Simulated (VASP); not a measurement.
# Ti7Cu5Ni4Ag4 in VASP: a series of runs, part 2 of 2

VASP 6.6.1. Earlier steps stand in the parts before.

### 4 Single point, PBE

INCAR

```
  PREC = Accurate
  ENCUT = 520
  EDIFF = 1E-6
  ISMEAR = -1
  SIGMA = 0.0801
  LREAL = Auto
  LASPH = True
  NELM = 100
  ALGO = Normal
  ISIF = 2
  LWAVE = False
  LCHARG = True
  GGA = PE
  LELF = True
  LVHAR = True
  NBANDS = 128
  ISYM = 0
```

KPOINTS

```
Automatic mesh
0
Gamma
  1 1 1
  0.25 0.25 0.25
```

POSCAR

```
Ti7Cu5Ni4Ag4
1.0
    6.7185500000      0.1110650000      0.1315620000
    0.1110650000      6.6664200000      0.2049450000
    0.1315620000      0.2049450000      6.4951710000
Ti Cu Ni Ag
7 5 4 4
Direct
    0.6639196556      0.1836311539     -0.0288791295
    0.8933080946      0.8821498105      0.8859771987
    0.3557320809      0.8407538605      0.1470553856
    0.0030223351      0.6257676319      0.2155820729
    0.1719375217      0.6494964756      0.8014611933
    0.2245715116      0.1030069385      0.8064380700
    0.8260264701      0.1487623584      0.5476396548
    0.5453173105      0.9254490141      0.6769841496
    0.6827415111      0.4308239976      0.2983122288
    0.4113608606      0.1151247119      0.4093367686
    0.5080697438      0.3432461584      0.6405678533
    0.0142465488      0.1652698007      0.1987060042
    0.9451624760      0.3768843135      0.8702208115
    0.3778076586      0.7058081610      0.4730984011
    0.8676843936      0.6457760914      0.5784185089
    0.0760320164      0.9017636192      0.4797944705
    0.6100297180      0.5880173730      0.8907183583
    0.7222901646      0.8924880366      0.2914232898
    0.3275575233      0.3896773633      0.1161572882
    0.1371867728      0.3781527161      0.5206007548
```

Potentials or basis: VASP PAW PBE potentials, release 64 (Ti_sv, Cu, Ni, Ag).

Started as:

```console
$ cat potpaw_PBE.64/Ti_sv/POTCAR potpaw_PBE.64/Cu/POTCAR potpaw_PBE.64/Ni/POTCAR potpaw_PBE.64/Ag/POTCAR > POTCAR
$ mpirun -np 1 vasp_std > vasp.out
```

OUTCAR:

```text
PREC = Accurate
   ENCUT = 520
   EDIFF = 1E-6
   ISMEAR = -1
   LREAL = Auto
   LASPH = True
   NELM = 100
   ISIF = 2
   GGA = PE
   ISYM = 0

 ion  position               nearest neighbor table
   1  0.664  0.184  0.971-  13 2.37   2 2.57  11 2.58  17 2.73  19 2.77   9 2.78  18 2.79   8 2.81
                            12 2.83
   2  0.893  0.882  0.886-   5 2.46   1 2.57  15 2.64   6 2.73   8 2.75   4 2.76  17 2.78   7 2.78
                            18 2.84  16 2.86
   3  0.356  0.841  0.147-  14 2.26  10 2.62  18 2.71   4 2.82  16 2.85   6 2.88  17 2.91  19 3.04
[... 13 lines left out ...]
  10  0.411  0.115  0.409-   8 2.28  11 2.33  20 2.61  19 2.62   3 2.62  18 2.64  16 2.71  14 2.75
                             6 2.82
  11  0.508  0.343  0.641-  10 2.33  17 2.51   9 2.52   7 2.53   1 2.58  20 2.64   6 2.68  14 2.72
                             8 2.79
  12  0.014  0.165  0.199-  16 2.49  13 2.53   7 2.55  19 2.64  18 2.74  20 2.77   1 2.83
  13  0.945  0.377  0.870-   1 2.37   5 2.42  12 2.53  20 2.57  15 2.58   6 2.61  17 2.62   7 2.82
                             4 2.92  19 3.09
  14  0.378  0.706  0.473-   3 2.26   8 2.38  16 2.38   5 2.51  11 2.72  10 2.75  20 2.76  18 2.85
                            17 3.23  19 3.27
  15  0.868  0.646  0.578-  16 2.29   4 2.50  20 2.53   5 2.56  13 2.58  18 2.61  17 2.63   2 2.64
                             9 2.75   8 2.89
  16  0.076  0.902  0.480-  15 2.29   7 2.36  14 2.38  12 2.49   4 2.67   5 2.69  10 2.71  18 2.72
                             6 2.81   3 2.85   2 2.86  20 3.25
  17  0.610  0.588  0.891-  11 2.51   8 2.60  13 2.62  15 2.63  19 2.68   1 2.73   2 2.78   9 2.84
                             3 2.91   5 3.03  14 3.23  18 3.52
  18  0.722  0.892  0.291-   7 2.59   4 2.60  15 2.61  10 2.64   3 2.71  16 2.72  12 2.74   8 2.75
                             1 2.79   2 2.84  14 2.85   9 3.10  17 3.52
  19  0.328  0.390  0.116-  10 2.62  12 2.64  17 2.68   4 2.73   9 2.74   1 2.77   5 2.81  20 2.87
                             6 2.98   3 3.04  13 3.09  14 3.27
  20  0.137  0.378  0.521-  15 2.53  13 2.57   6 2.60  10 2.61   7 2.63  11 2.64   4 2.67   5 2.67
                            14 2.76  12 2.77  19 2.87  16 3.25

IMPORTANT INFORMATION: All symmetrisations will be switched off!
NOSYMM: (Re-)initialisation of all symmetry stuff for point group C_1.

----------------------------------------------------------------------------------------

                                     Primitive cell

[... 136 lines left out ...]
 maximum number of plane-waves:      7823
 NGX is ok and might be reduce to    50

 number of electron     222.9999983 magnetization

 Free energy of the ion-electron system (eV)
  ---------------------------------------------------
  ext. energy  EPLUGINS =         0.00000000
  ---------------------------------------------------
  free energy    TOTEN  =      -104.51264920 eV

  energy without entropy =     -104.12222993  energy(sigma->0) =     -104.31743957

 E-fermi :   8.6048     XC(G=0): -12.1867

 val. band max:        8.4994502866   @ k =   0.2500   0.2500   0.2500
 cond. band min:       8.6151726563   @ k =   0.2500   0.2500   0.2500
 fundamental gap:      0.1157223697
 Fermi energy:         8.6047501901

 k-point     1 :       0.2500    0.2500    0.2500
  band No.  band energies     occupation
      1     -48.5395      2.00000
      2     -48.5007      2.00000
      3     -48.4746      2.00000
      4     -48.4479      2.00000
      5     -48.4275      2.00000
      6     -48.1670      2.00000
[... 115 lines left out ...]
    122       9.6626      0.00000
    123       9.8048      0.00000
 [bands above 123 left out]

------------------------ aborting loop because EDIFF is reached ----------------------------------------

  FORCE on cell =-STRESS in cart. coord.  units (eV):
  Direction    XX          YY          ZZ          XY          YZ          ZX
  --------------------------------------------------------------------------------------
  -------------------------------------------------------------------------------------
  Total        9.0086294      9.4501406      9.6107789     -0.6559101     -1.9662217      1.4701344
  in kB       49.6952951     52.1308516     53.0169988     -3.6182692    -10.8464852      8.1098646
  external PRESSURE =      51.6143818 kB  Pullay stress =       0.0000000 kB

 VOLUME and BASIS-vectors are now :
 -----------------------------------------------------------------------------
  energy-cutoff  :      520.00
  volume of cell :      290.44
      direct lattice vectors                 reciprocal lattice vectors
     6.718550000  0.111065000  0.131562000     0.148938762 -0.002390948 -0.002941365
     0.111065000  6.666420000  0.204945000    -0.002390948  0.150189586 -0.004690569
     0.131562000  0.204945000  6.495171000    -0.002941365 -0.004690569  0.154168117

 POSITION                                       TOTAL-FORCE (eV/Angst)
 -----------------------------------------------------------------------------------
      4.60874      1.49693      6.43258        -0.667964     -0.587726      0.475336
      6.21627      6.16157      6.05289         0.086519      0.133596      0.447722
      2.50273      5.67447      1.17426        -0.390640      0.575023     -0.866479
      0.11817      4.21615      1.52889         0.209499     -0.381815     -0.277141
      1.33275      4.51317      5.36136         0.780581      0.707148     -0.205212
      1.62633      0.87691      5.28861        -0.208982     -0.065076      0.520984
[... 12 lines left out ...]
      2.25927      2.65794      0.87742        -0.282376     -0.369228      0.281052
      1.03219      2.64286      3.47694         0.713455      0.069344     -1.101169
 -----------------------------------------------------------------------------------
    total drift:                                0.012195      0.001125     -0.000842

  FREE ENERGIE OF THE ION-ELECTRON SYSTEM (eV)
  ---------------------------------------------------
  free  energy   TOTEN  =      -104.5126492039 eV

  energy  without entropy=     -104.1222299326  energy(sigma->0) =     -104.31743957
```

Run time: 2.5 min. Hardware: 1 thread of Intel Xeon Platinum 8488C (Sapphire Rapids), shared host; peak memory 0.36 GiB.

What came out:

* Free energy: -104.5126 eV
* Pressure: 5.2 GPa
* Largest force: 1.648 eV/Å
* Band gap on the k mesh: zero (an odd number of electrons rules out a gap without spin polarisation)

Forces in eV/Å, atoms in the order of the input:
```
Ti  -0.668 -0.588  0.475
Ti   0.087  0.134  0.448
Ti  -0.391  0.575 -0.866
Ti   0.209 -0.382 -0.277
Ti   0.781  0.707 -0.205
Ti  -0.209 -0.065  0.521
Ti  -0.048  0.615  1.077
Cu   0.195 -0.615  1.293
Cu  -0.349  0.250 -0.205
Cu  -0.535 -0.215 -1.136
Cu   0.044  0.904  0.220
Cu   0.165 -0.164 -0.845
Ni   0.236 -0.567  0.101
Ni   1.069 -0.990  0.091
Ni  -1.405 -0.638  0.579
Ni   0.918  0.851 -0.192
Ag  -0.002  0.784  0.311
Ag  -0.530 -0.297 -0.569
Ag  -0.282 -0.369  0.281
Ag   0.713  0.069 -1.101
```

Stress tensor (GPa, compression positive):
```
 4.97 -0.36  0.81
-0.36  5.21 -1.08
 0.81 -1.08  5.30
```

Levels at points of the mesh, in eV from the Fermi level:
```csv
k point,band 107,band 108,band 109,band 110,band 111,band 112,band 113,band 114,band 115,band 116
"(0.25, 0.25, 0.25)",-0.55,-0.54,-0.37,-0.21,-0.11,0.01,0.10,0.20,0.36,0.48
```

Caveat: the k points lie up to 0.97 Å⁻¹ apart, too coarse for converged energies and pressures of a metal; the atoms stand as in a frame of molecular dynamics. Spin polarisation is off, so any magnetic state and its effect on volume and gap are missing.

### 5 Overview

```csv
cell,gap on the mesh (eV),pressure (GPa),largest force (eV/Å)
"as given, atomic positions A",none,7.6,2.81
"as given, atomic positions B",none,6.4,2.81
"as given, atomic positions C",none,5.2,1.65
```

Alike in all rows: task single point; level PBE; potentials or basis VASP PAW PBE potentials, release 64 (Ti_sv, Cu, Ni, Ag); no spin polarisation; k mesh 1 × 1 × 1, shifted; cutoff (eV) 520; smearing fermi-dirac 0.0801 eV.

Caveats: all runs use coarse meshes; the atoms stand as in a frame of molecular dynamics.

Total energies depend on the potentials used, so only differences within one code and one set of settings carry meaning.

The gap in the log of VASP goes by the Fermi energy; the results here count the filled bands.